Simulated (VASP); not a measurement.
BaMnAsF, 8 atoms in the cell. Symmetry: P4/nmm, No. 129, tetragonal system. The conventional cell has a = 4.334 Å, b = 4.334 Å, c = 9.617 Å, α = 90.00°, β = 90.00°, γ = 90.00°. Within 3.6 Å of Ba (site symmetry 4mm) lie 4 F at 2.64 Å and 4 As at 3.54 Å. Mn (site symmetry -4m2) has 4 As at 2.65 Å and 4 Mn at 3.06 Å within 3.5 Å. As (site symmetry 4mm) has 4 Mn at 2.65 Å and 4 Ba at 3.54 Å within 3.6 Å. F (site symmetry -4m2) has 4 Ba at 2.64 Å and 4 F at 3.06 Å within 3.5 Å. 

| Property | Result |
| --- | --- |
| Program | VASP 6.6.1 |
| Task | relaxation of shape and atoms at fixed volume |
| Functional | PBE |
| Potentials or basis | VASP PAW PBE potentials, release 64 (Ba_sv, Mn_pv, As, F) |
| Cutoff | 600 eV |
| k mesh | 6 × 6 × 2 |
| Occupations | gaussian, width 0.05 eV |
| Spin | collinear spin, antiferromagnetic start |
| Starting moments | [0.0, 0.0, 4.78, -4.78, 0.0, 0.0, 0.0, 0.0] μB |
| Hubbard terms | Mn d U = 3.9 eV |
| Dipole correction | no |
| Further INCAR settings | ALGO = Normal; EDIFF = 1e-07; IBRION = 2; EDIFFG = -0.01; NSW = 60; ISIF = 4 |

Potentials or basis: VASP PAW PBE potentials, release 64 (Ba_sv, Mn_pv, As, F).

The run is started by

```bash
$ cat potpaw_PBE.64/Ba_sv/POTCAR potpaw_PBE.64/Mn_pv/POTCAR potpaw_PBE.64/As/POTCAR potpaw_PBE.64/F/POTCAR > POTCAR
$ mpirun -np 4 vasp_std > vasp.out
```

Hardware: 4 MPI ranks on Intel(R) Xeon(R) Platinum 8259CL CPU @ 2.50GHz (Skylake/Cascade Lake), with other jobs on the host.

Question: How long does it take, and how much memory?

Answer: Wall time 12 min on 4 MPI ranks on Intel(R) Xeon(R) Platinum 8259CL CPU @ 2.50GHz (Skylake/Cascade Lake), with other jobs on the host, peak memory 0.6 GiB a rank. Counts: scf iterations 51, k points 20, ion steps 6.
